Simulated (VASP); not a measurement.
Crystal: Si7Ge.

```
Si Ge
1.0
    10.92385    0.00000    0.00000
     0.00000   10.92385    0.00000
     0.00000    0.00000   10.92385
Si Ge
56 8
Direct
  0.99977 0.00067 0.00337
  0.99708 0.00040 0.49929
  0.00072 0.49937 0.00000
  0.99940 0.50193 0.50149
  0.50040 0.00035 0.49871
  0.49574 0.49996 0.49826
  0.12493 0.12675 0.12392
  0.12515 0.12226 0.62387
  0.12986 0.62670 0.12386
  0.12551 0.62541 0.62481
  0.62698 0.12599 0.12451
  0.62540 0.62551 0.12403
  0.62398 0.62122 0.62714
  0.24818 0.25271 0.00167
  0.25266 0.25259 0.50233
  0.24881 0.75031 0.00387
  0.25015 0.75185 0.49983
  0.74783 0.25043 0.00329
  0.74884 0.75088 0.99752
  0.75059 0.75083 0.49933
  0.37554 0.37550 0.12404
  0.37315 0.37573 0.62386
  0.37371 0.87594 0.12442
  0.37687 0.87800 0.62684
  0.87627 0.37170 0.12359
  0.87450 0.37372 0.62463
  0.87158 0.87553 0.62501
  0.25357 0.00037 0.24841
  0.24935 0.00053 0.75154
  0.25108 0.50070 0.25010
  0.24960 0.50003 0.75178
  0.75232 0.00202 0.24835
  0.75138 0.99675 0.74754
  0.75254 0.50218 0.25357
  0.75063 0.50085 0.75083
  0.37419 0.12382 0.37531
  0.37357 0.12688 0.87713
  0.37605 0.62493 0.37641
  0.37675 0.62381 0.87411
  0.87400 0.12662 0.37764
  0.87497 0.12548 0.87291
  0.87328 0.62429 0.37599
  0.87414 0.62475 0.87549
  0.00338 0.24949 0.74983
  0.99975 0.75277 0.24984
  0.99865 0.75045 0.75202
  0.49952 0.25211 0.24834
  0.49907 0.24942 0.75124
  0.49821 0.75218 0.24877
  0.49916 0.75325 0.75065
  0.12763 0.37284 0.37546
  0.12729 0.37409 0.87430
  0.12507 0.87201 0.37537
  0.12537 0.87638 0.87477
  0.62490 0.37533 0.37688
  0.62658 0.37038 0.87463
  0.50092 0.99800 0.99808
  0.49788 0.49635 0.00021
  0.62462 0.12657 0.62258
  0.74977 0.24710 0.50065
  0.87609 0.87597 0.12649
  0.00007 0.24735 0.25023
  0.62623 0.87384 0.37098
  0.62175 0.87355 0.87449
```

* Program: VASP 6.6.1
* Task: relaxation of volume and atoms at fixed shape
* Functional: PBEsol
* Potentials or basis: VASP PAW PBE potentials, release 64 (Si, Ge_d)
* Cutoff: 550 eV
* k mesh: 1 × 1 × 1, shifted
* Occupations: fermi-dirac, width 0.05 eV
* Spin: no spin polarisation

At the start: pressure 0.1 GPa; volume 20.37 Å³/atom.

**Question.** Where does the relaxation end?

**Answer.** Over 10 steps the energy falls by 12.1 meV/atom and the volume is 20.35 Å³/atom (-0.1 %); space group P1 (No. 1, to 0.1 Å) before and after.

The path:
| step | energy change (eV) | largest force (eV/Å) | pressure (GPa) | volume (Å³) |
| --- | --- | --- | --- | --- |
| 1 | 0.0000 | 1.1911 | 0.07 | 1303.55 |
| 2 | -0.6694 | 0.4512 | -0.17 | 1305.34 |
| 3 | -0.6700 | 0.4707 | -0.18 | 1305.40 |
| 4 | -0.7391 | 0.1554 | 0.11 | 1301.20 |
| 5 | -0.7480 | 0.1370 | 0.26 | 1299.07 |
| 6 | -0.7637 | 0.0851 | -0.14 | 1304.84 |
| 7 | -0.7638 | 0.0845 | -0.17 | 1305.23 |
| 8 | -0.7702 | 0.0480 | 0.00 | 1302.80 |
| 9 | -0.7705 | 0.0495 | 0.04 | 1302.23 |
| 10 | -0.7725 | 0.0290 | 0.01 | 1302.62 |

Final structure:
```yaml
crystal:
  lattice:
    - [10.92126, 0.00000, 0.00000]
    - [0.00000, 10.92126, 0.00000]
    - [0.00000, 0.00000, 10.92126]
  atoms:
    - { symbol: Si, position: [0.00228, 0.00150, 0.99781] }
    - { symbol: Si, position: [0.00036, 0.99828, 0.50017] }
    - { symbol: Si, position: [0.00022, 0.50006, 0.99982] }
    - { symbol: Si, position: [0.00132, 0.50091, 0.50115] }
    - { symbol: Si, position: [0.49595, 0.99904, 0.49888] }
    - { symbol: Si, position: [0.49899, 0.50022, 0.49948] }
    - { symbol: Si, position: [0.12708, 0.12366, 0.12343] }
    - { symbol: Si, position: [0.12485, 0.12445, 0.62461] }
    - { symbol: Si, position: [0.12552, 0.62433, 0.12546] }
    - { symbol: Si, position: [0.12513, 0.62643, 0.62550] }
    - { symbol: Si, position: [0.62687, 0.12866, 0.12688] }
    - { symbol: Si, position: [0.62653, 0.62571, 0.12675] }
    - { symbol: Si, position: [0.62489, 0.62314, 0.62499] }
    - { symbol: Si, position: [0.24888, 0.25128, 0.00028] }
    - { symbol: Si, position: [0.25035, 0.24988, 0.50090] }
    - { symbol: Si, position: [0.24863, 0.75017, 0.99963] }
    - { symbol: Si, position: [0.24962, 0.75061, 0.50049] }
    - { symbol: Si, position: [0.75110, 0.24999, 0.99939] }
    - { symbol: Si, position: [0.75070, 0.74612, 0.00000] }
    - { symbol: Si, position: [0.75107, 0.74772, 0.50166] }
    - { symbol: Si, position: [0.37335, 0.37392, 0.12683] }
    - { symbol: Si, position: [0.37449, 0.37628, 0.62538] }
    - { symbol: Si, position: [0.37257, 0.87343, 0.12645] }
    - { symbol: Si, position: [0.37357, 0.87556, 0.62488] }
    - { symbol: Si, position: [0.87388, 0.37681, 0.12365] }
    - { symbol: Si, position: [0.87819, 0.37750, 0.62727] }
    - { symbol: Si, position: [0.87621, 0.87386, 0.62491] }
    - { symbol: Si, position: [0.24967, 0.99960, 0.25048] }
    - { symbol: Si, position: [0.24943, 0.00016, 0.74994] }
    - { symbol: Si, position: [0.25037, 0.50038, 0.25108] }
    - { symbol: Si, position: [0.24873, 0.50046, 0.74968] }
    - { symbol: Si, position: [0.75049, 0.00291, 0.24991] }
    - { symbol: Si, position: [0.75390, 0.99956, 0.74979] }
    - { symbol: Si, position: [0.75034, 0.50092, 0.25008] }
    - { symbol: Si, position: [0.75063, 0.49958, 0.75031] }
    - { symbol: Si, position: [0.37433, 0.12574, 0.37477] }
    - { symbol: Si, position: [0.37166, 0.12791, 0.87443] }
    - { symbol: Si, position: [0.37457, 0.62588, 0.37596] }
    - { symbol: Si, position: [0.37304, 0.62633, 0.87363] }
    - { symbol: Si, position: [0.87600, 0.12269, 0.37581] }
    - { symbol: Si, position: [0.87651, 0.12580, 0.87486] }
    - { symbol: Si, position: [0.87617, 0.62419, 0.37618] }
    - { symbol: Si, position: [0.87585, 0.62408, 0.87516] }
    - { symbol: Si, position: [0.00112, 0.25006, 0.74992] }
    - { symbol: Si, position: [0.00204, 0.74836, 0.25204] }
    - { symbol: Si, position: [0.99989, 0.74981, 0.75056] }
    - { symbol: Si, position: [0.49953, 0.25069, 0.25063] }
    - { symbol: Si, position: [0.49717, 0.25202, 0.75162] }
    - { symbol: Si, position: [0.49774, 0.74760, 0.24808] }
    - { symbol: Si, position: [0.49731, 0.74789, 0.74637] }
    - { symbol: Si, position: [0.12736, 0.37712, 0.37781] }
    - { symbol: Si, position: [0.12481, 0.37553, 0.87520] }
    - { symbol: Si, position: [0.12574, 0.87501, 0.37562] }
    - { symbol: Si, position: [0.12514, 0.87526, 0.87442] }
    - { symbol: Si, position: [0.62331, 0.37788, 0.37313] }
    - { symbol: Si, position: [0.62697, 0.37294, 0.87343] }
    - { symbol: Ge, position: [0.49843, 0.00229, 0.00170] }
    - { symbol: Ge, position: [0.50039, 0.49938, 0.99969] }
    - { symbol: Ge, position: [0.62228, 0.12356, 0.62653] }
    - { symbol: Ge, position: [0.75123, 0.25295, 0.49933] }
    - { symbol: Ge, position: [0.87635, 0.87509, 0.12440] }
    - { symbol: Ge, position: [0.00122, 0.25038, 0.25008] }
    - { symbol: Ge, position: [0.62451, 0.87407, 0.37423] }
    - { symbol: Ge, position: [0.62612, 0.87208, 0.87285] }
```

Caveat: the PAW data sets were made with another functional, which shifts forces and pressure a little.

Timing: the PBEsol cell relaxation behind this (64 atoms in its input) took 45 min of wall time on one MPI rank of Intel Xeon 6975P-C (Granite Rapids). The command was `mpirun -np 1 vasp_std > vasp.out`. The host was shared with other jobs, which can slow a run.
